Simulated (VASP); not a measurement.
# Rb (Im-3m) in VASP: single point with PBE

Aim: the single point of Rb with PBE.

Everything below comes from runs of VASP 6.6.1. Logs are shortened: lines on timing, memory, paths and dates and some standing lists are left out, and cuts for length are marked.

## 1. The cell of the first run

It takes space group Im-3m (No. 229, cubic). The conventional cell has a = 5.676 Å, b = 5.676 Å, c = 5.676 Å, α = 90.00°, β = 90.00°, γ = 90.00°.

## 2. Single point, PBE

INCAR reads:

```
SYSTEM = Rb
  ALGO = Normal
  EDIFF = 1E-6
  ENCUT = 500
  GGA = PE
  GGA_COMPAT = .False.
  ISIF = 2
  ISMEAR = 1
  LASPH = .True.
  LCHARG = .True.
  LELF = .True.
  LREAL = .False.
  LVHAR = .True.
  LWAVE = .False.
  NBANDS = 16
  NELM = 120
  PREC = Accurate
  SIGMA = 0.05
```

KPOINTS reads:

```
k-points
0
Gamma
  4 4 4
  0 0 0
```

POSCAR reads:

```
Rb
1.0
    5.6755843055      0.0000000000      0.0000000000
    0.0000000000      5.6755843055      0.0000000000
    0.0000000000      0.0000000000      5.6755843055
Rb
2
Direct
    0.0000000000      0.0000000000      0.0000000000
    0.5000000000      0.5000000000      0.5000000000
```

Potentials or basis: VASP PAW PBE potentials, release 64 (Rb_sv).

Command:

```sh
$ cat potpaw_PBE.64/Rb_sv/POTCAR > POTCAR
$ mpirun -np 1 vasp_std > vasp.out
```

OUTCAR:

```text
SYSTEM = Rb
   EDIFF = 1E-6
   ENCUT = 500
   GGA = PE
   ISIF = 2
   ISMEAR = 1
   LASPH = .True.
   LREAL = .False.
   NELM = 120
   PREC = Accurate

 ion  position               nearest neighbor table
   1  0.000  0.000  0.000-   2 4.92   2 4.92   2 4.92   2 4.92   2 4.92   2 4.92   2 4.92   2 4.92

   2  0.500  0.500  0.500-   1 4.92   1 4.92   1 4.92   1 4.92   1 4.92   1 4.92   1 4.92   1 4.92

  LATTYP: Found a simple cubic cell.
 ALAT       =     5.6755843055

  Lattice vectors:

 A1 = (   5.6755843055,   0.0000000000,   0.0000000000)
 A2 = (   0.0000000000,   5.6755843055,   0.0000000000)
 A3 = (   0.0000000000,   0.0000000000,   5.6755843055)

Analysis of symmetry for initial positions (statically):
=====================================================================
 Subroutine PRICEL returns following result:

  LATTYP: Found a body centered cubic cell.
 ALAT       =     5.6755843055

  Lattice vectors:

 A1 = (   2.8377921528,   2.8377921528,  -2.8377921527)
 A2 = (  -2.8377921528,   2.8377921527,   2.8377921527)
 A3 = (   2.8377921528,  -2.8377921527,   2.8377921528)

   2 primitive cells build up your supercell.

 Routine SETGRP: Setting up the symmetry group for a
 simple cubic supercell.

 Subroutine GETGRP returns: Found 48 space group operations
 (whereof 48 operations were pure point group operations)
 out of a pool of 48 trial point group operations.

The static configuration has the point symmetry O_h .

Analysis of symmetry for dynamics (positions and initial velocities):
=====================================================================
 Subroutine PRICEL returns following result:

  LATTYP: Found a body centered cubic cell.
 ALAT       =     5.6755843055

  Lattice vectors:

 A1 = (   2.8377921528,   2.8377921528,  -2.8377921527)
 A2 = (  -2.8377921528,   2.8377921527,   2.8377921527)
 A3 = (   2.8377921528,  -2.8377921527,   2.8377921528)

   2 primitive cells build up your supercell.

 Routine SETGRP: Setting up the symmetry group for a
 simple cubic supercell.

 Subroutine GETGRP returns: Found 48 space group operations
 (whereof 48 operations were pure point group operations)
 out of a pool of 48 trial point group operations.

The dynamic configuration has the point symmetry O_h .

 Subroutine INISYM returns: Found 48 space group operations
 (whereof 48 operations are pure point group operations),
 and found     2 'primitive' translations

----------------------------------------------------------------------------------------

                                     Primitive cell

  volume of cell :      91.4117

  direct lattice vectors                    reciprocal lattice vectors
     2.837792153  2.837792153 -2.837792153     0.176193313  0.176193313  0.000000000
    -2.837792153  2.837792153  2.837792153    -0.000000000  0.176193313  0.176193313
     2.837792153 -2.837792153  2.837792153     0.176193313  0.000000000  0.176193313

  length of vectors
     4.915200190  4.915200190  4.915200190     0.249174972  0.249174972  0.249174972

  position of ions in fractional coordinates (direct lattice)
     0.000000000  0.000000000  0.000000000

  ion indices of the primitive-cell ions
   primitive index   ion index
                 1           1

----------------------------------------------------------------------------------------

 KPOINTS: k-points

Automatic generation of k-mesh.
 Grid dimensions read from file:
 generate k-points for:    4    4    4

 Generating k-lattice:

  Cartesian coordinates                     Fractional coordinates (reciprocal lattice)
     0.044048328  0.000000000  0.000000000     0.250000000  0.000000000  0.000000000
     0.000000000  0.044048328  0.000000000     0.000000000  0.250000000  0.000000000
     0.000000000  0.000000000  0.044048328     0.000000000  0.000000000  0.250000000

  Length of vectors
     0.044048328  0.044048328  0.044048328

  Shift w.r.t. Gamma in fractional coordinates (k-lattice)
     0.000000000  0.000000000  0.000000000

 Subroutine IBZKPT returns following result:
 ===========================================

 Found     10 irreducible k-points:

 Following reciprocal coordinates:
            Coordinates               Weight
  0.000000  0.000000  0.000000      1.000000
  0.250000  0.000000  0.000000      6.000000
  0.500000  0.000000  0.000000      3.000000
  0.250000  0.250000  0.000000     12.000000
  0.500000  0.250000  0.000000     12.000000
  0.500000  0.500000  0.000000      3.000000
  0.250000  0.250000  0.250000      8.000000
  0.500000  0.250000  0.250000     12.000000
  0.500000  0.500000  0.250000      6.000000
  0.500000  0.500000  0.500000      1.000000
   k-points           NKPTS =     10   k-points in BZ     NKDIM =     10   number of bands    NBANDS=     16
   number of dos      NEDOS =    301   number of ions     NIONS =      2
   total plane-waves  NPLWV =  74088
   dimension x,y,z NGX =    42 NGY =   42 NGZ =   42
   dimension x,y,z NGXF=    84 NGYF=   84 NGZF=   84
   ions per type =               2
   NGX,Y,Z   is equivalent  to a cutoff of  12.30, 12.30, 12.30 a.u.
   NGXF,Y,Z  is equivalent  to a cutoff of  24.60, 24.60, 24.60 a.u.
 SYSTEM =  Rb
   PREC   = accura    normal or accurate (medium, high low for compatibility)
   ISTART =      0    job   : 0-new  1-cont  2-samecut
   ICHARG =      2    charge: 1-file 2-atom 10-const
   ISPIN  =      1    spin polarized calculation?
   LNONCOLLINEAR =      F non collinear calculations
   LSORBIT =      F    spin-orbit coupling
   LASPH  =      T    aspherical Exc in radial PAW
   ENCUT  =  500.0 eV  36.75 Ry    6.06 a.u.  10.35 10.35 10.35*2*pi/ulx,y,z
   NELM   =    120;   NELMIN=  2; NELMDL= -5     # of ELM steps
   EDIFF  = 0.1E-05   stopping-criterion for ELM
   LREAL  =      F    real-space projection
[... 7 lines left out ...]
   TEBEG  =    0.0;   TEEND  =   0.0 temperature during run
   PSTRESS=    0.0 pullay stress
   NELECT =      18.0000    total number of electrons
   NUPDOWN=      -1.0000    fix difference up-down
   EMIN   =  10.00;   EMAX   =-10.00  energy-range for DOS
   EFERMI =   0.00;   METHOD = LEGACY
   ISMEAR =     1;   SIGMA  =   0.05  broadening in eV -4-tet -1-fermi 0-gaus
   EFERMI_NEDOS =   21; number of points for ismear=-14 and -15
   IALGO  =     38    algorithm
   IMIX   =      4    mixing-type and parameters
     AMIX     =   0.40;   BMIX     =  1.00
     AMIX_MAG =   1.60;   BMIX_MAG =  1.00
  volume/ion in A,a.u.               =      91.41       616.88
  Fermi-wavevector in a.u.,A,eV,Ry     =   0.755942  1.428523  7.775024  0.571448
  Thomas-Fermi vector in A             =   1.853950
   LORBIT       =      0    0 simple, 1 ext, 2 COOP (PROOUT), +10 PAW based schemes
   GGA     = PE    functional components
   LHFCALC =     F    Hartree Fock is set to
   AEXX    =    0.0000 exact exchange contribution
   IVDW    =     0    specifies the selected vdW correction
   LEPSILON=     F    determine dielectric tensor
   LRPA    =     F    only Hartree local field effects (RPA)
 non-spin polarized calculation
 Methfessel and Paxton  Order N= 1 SIGMA  =   0.05
  energy-cutoff  :      500.00
  volume of cell :      182.82
 maximum number of plane-waves:      4697
 NGX is ok and might be reduce to    42

 number of electron      17.9999999 magnetization

 Free energy of the ion-electron system (eV)
  ---------------------------------------------------
  ext. energy  EPLUGINS =         0.00000000
  ---------------------------------------------------
  free energy    TOTEN  =        -1.84255602 eV

  energy without entropy =       -1.83824543  energy(sigma->0) =       -1.84111915

 E-fermi :  -0.0311     XC(G=0):  -5.4559

 val. band max:       -0.3184387136   @ k =   0.5000   0.2500   0.0000
 cond. band min:      -0.0183278337   @ k =   0.5000   0.2500   0.2500
 fundamental gap:      0.3001108798
 Fermi energy:        -0.0310856080

 k-point     1 :       0.0000    0.0000    0.0000
  band No.  band energies     occupation
      1     -28.9039      2.00000
      2     -28.8965      2.00000
      3     -13.0141      2.00000
      4     -13.0141      2.00000
      5     -13.0141      2.00000
      6     -12.9466      2.00000
      7     -12.9466      2.00000
      8     -12.9466      2.00000
      9      -1.9644      2.00000
     10       1.2621      0.00000
     11       1.2621      0.00000
     12       3.2411      0.00000
     13       3.2411      0.00000
     14       3.2411      0.00000
     15       3.6770      0.00000
     16       3.6770      0.00000

 k-point     2 :       0.2500    0.0000    0.0000
  band No.  band energies     occupation
      1     -28.9027      2.00000
      2     -28.8975      2.00000
      3     -13.0117      2.00000
      4     -13.0037      2.00000
      5     -13.0037      2.00000
      6     -12.9642      2.00000
      7     -12.9560      2.00000
      8     -12.9560      2.00000
      9      -1.6022      2.00000
     10       0.6895     -0.00000
     11       1.5324      0.00000
     12       3.0971      0.00000
     13       3.0971      0.00000
     14       3.1372      0.00000
     15       3.3547      0.00000
     16       3.3547      0.00000

 k-point     3 :       0.5000    0.0000    0.0000
  band No.  band energies     occupation
      1     -28.9000      2.00000
      2     -28.9000      2.00000
      3     -12.9955      2.00000
      4     -12.9955      2.00000
      5     -12.9794      2.00000
      6     -12.9794      2.00000
      7     -12.9794      2.00000
      8     -12.9794      2.00000
      9      -0.6056      2.00000
     10      -0.6056      2.00000
     11       2.3293      0.00000
     12       2.3293      0.00000
     13       3.0422      0.00000
     14       3.0422      0.00000
     15       3.0422      0.00000
     16       3.0422      0.00000

 k-point     4 :       0.2500    0.2500    0.0000
  band No.  band energies     occupation
      1     -28.9018      2.00000
      2     -28.8982      2.00000
      3     -13.0274      2.00000
      4     -12.9962      2.00000
      5     -12.9942      2.00000
      6     -12.9807      2.00000
      7     -12.9624      2.00000
      8     -12.9466      2.00000
      9      -1.2589      2.00000
     10       0.9209     -0.00000
     11       0.9553     -0.00000
     12       2.4636      0.00000
     13       2.6669      0.00000
     14       2.9061      0.00000
     15       3.0146      0.00000
     16       4.2352      0.00000

 k-point     5 :       0.5000    0.2500    0.0000
  band No.  band energies     occupation
      1     -28.8999      2.00000
      2     -28.8999      2.00000
      3     -13.0240      2.00000
      4     -13.0240      2.00000
      5     -12.9787      2.00000
      6     -12.9787      2.00000
      7     -12.9570      2.00000
      8     -12.9570      2.00000
      9      -0.3184      2.00000
     10      -0.3184      2.00000
     11       1.5857      0.00000
     12       1.5857      0.00000
     13       2.7774      0.00000
     14       2.7774      0.00000
     15       3.5422      0.00000
     16       3.5422      0.00000

 k-point     6 :       0.5000    0.5000    0.0000
  band No.  band energies     occupation
      1     -28.8998      2.00000
      2     -28.8998      2.00000
      3     -13.0405      2.00000
      4     -13.0405      2.00000
      5     -12.9781      2.00000
      6     -12.9781      2.00000
      7     -12.9466      2.00000
      8     -12.9466      2.00000
      9       0.2419     -0.00000
     10       0.2419     -0.00000
     11       0.7776     -0.00000
     12       0.7776     -0.00000
     13       2.5865      0.00000
     14       2.5865      0.00000
     15       4.2439      0.00000
     16       4.2439      0.00000

 k-point     7 :       0.2500    0.2500    0.2500
  band No.  band energies     occupation
      1     -28.9012      2.00000
      2     -28.8986      2.00000
      3     -13.0150      2.00000
      4     -13.0150      2.00000
      5     -13.0082      2.00000
      6     -12.9653      2.00000
      7     -12.9579      2.00000
      8     -12.9579      2.00000
      9      -0.9252      2.00000
     10       1.1138      0.00000
     11       1.1138      0.00000
     12       1.4601      0.00000
     13       2.3699      0.00000
     14       2.3699      0.00000
     15       4.2229      0.00000
     16       4.2233      0.00000

 k-point     8 :       0.5000    0.2500    0.2500
  band No.  band energies     occupation
      1     -28.8998      2.00000
      2     -28.8998      2.00000
      3     -13.0233      2.00000
      4     -13.0233      2.00000
      5     -12.9859      2.00000
      6     -12.9859      2.00000
      7     -12.9563      2.00000
      8     -12.9563      2.00000
      9      -0.0183      0.58333
     10      -0.0183      0.58333
     11       1.5902      0.00000
     12       1.5902      0.00000
     13       2.0085      0.00000
     14       2.0085      0.00000
     15       4.1711      0.00000
     16       4.1712      0.00000

 k-point     9 :       0.5000    0.5000    0.2500
  band No.  band energies     occupation
      1     -28.8997      2.00000
      2     -28.8997      2.00000
      3     -13.0263      2.00000
      4     -13.0263      2.00000
      5     -12.9853      2.00000
      6     -12.9853      2.00000
      7     -12.9598      2.00000
      8     -12.9598      2.00000
      9       0.6235     -0.00000
     10       0.6235     -0.00000
     11       0.8968     -0.00000
     12       0.8968     -0.00000
     13       2.0124      0.00000
     14       2.0124      0.00000
     15       3.6345      0.00000
     16       3.6345      0.00000

 k-point    10 :       0.5000    0.5000    0.5000
  band No.  band energies     occupation
      1     -28.8996      2.00000
      2     -28.8996      2.00000
      3     -12.9925      2.00000
      4     -12.9925      2.00000
      5     -12.9925      2.00000
      6     -12.9925      2.00000
      7     -12.9925      2.00000
      8     -12.9925      2.00000
      9       1.2970      0.00000
     10       1.2970      0.00000
     11       1.2970      0.00000
     12       1.2970      0.00000
     13       1.2970      0.00000
     14       1.2970      0.00000
     15       2.5763      0.00000
     16       2.5763      0.00000

------------------------ aborting loop because EDIFF is reached ----------------------------------------

  FORCE on cell =-STRESS in cart. coord.  units (eV):
  Direction    XX          YY          ZZ          XY          YZ          ZX
  --------------------------------------------------------------------------------------
  -------------------------------------------------------------------------------------
  Total        0.0060914      0.0060914      0.0060914      0.0000000      0.0000000     -0.0000000
  in kB        0.0533819      0.0533819      0.0533819      0.0000000      0.0000000     -0.0000000
  external PRESSURE =       0.0533819 kB  Pullay stress =       0.0000000 kB

 VOLUME and BASIS-vectors are now :
 -----------------------------------------------------------------------------
  energy-cutoff  :      500.00
  volume of cell :      182.82
      direct lattice vectors                 reciprocal lattice vectors
     5.675584306  0.000000000  0.000000000     0.176193313  0.000000000  0.000000000
     0.000000000  5.675584306  0.000000000     0.000000000  0.176193313  0.000000000
     0.000000000  0.000000000  5.675584306     0.000000000  0.000000000  0.176193313

 POSITION                                       TOTAL-FORCE (eV/Angst)
 -----------------------------------------------------------------------------------
      0.00000      0.00000      0.00000         0.000000      0.000000      0.000000
      2.83779      2.83779      2.83779        -0.000000     -0.000000     -0.000000
 -----------------------------------------------------------------------------------
    total drift:                                0.000000     -0.000000     -0.000000

  FREE ENERGIE OF THE ION-ELECTRON SYSTEM (eV)
  ---------------------------------------------------
  free  energy   TOTEN  =        -1.8425560178 eV

  energy  without entropy=       -1.8382454252  energy(sigma->0) =       -1.84111915
```

Wall time 25 s (1 thread of Intel Xeon 8481C, shared host); peak memory 0.24 GiB.

What came out:

```yaml
Free_energy: -1.8426 eV
Pressure: 0.0 GPa
Band_gap_on_the_k_mesh: zero (bands 9 and 10 overlap by 1.90 eV)
```

The gap in the log of VASP goes by the Fermi energy; the results here count the filled bands.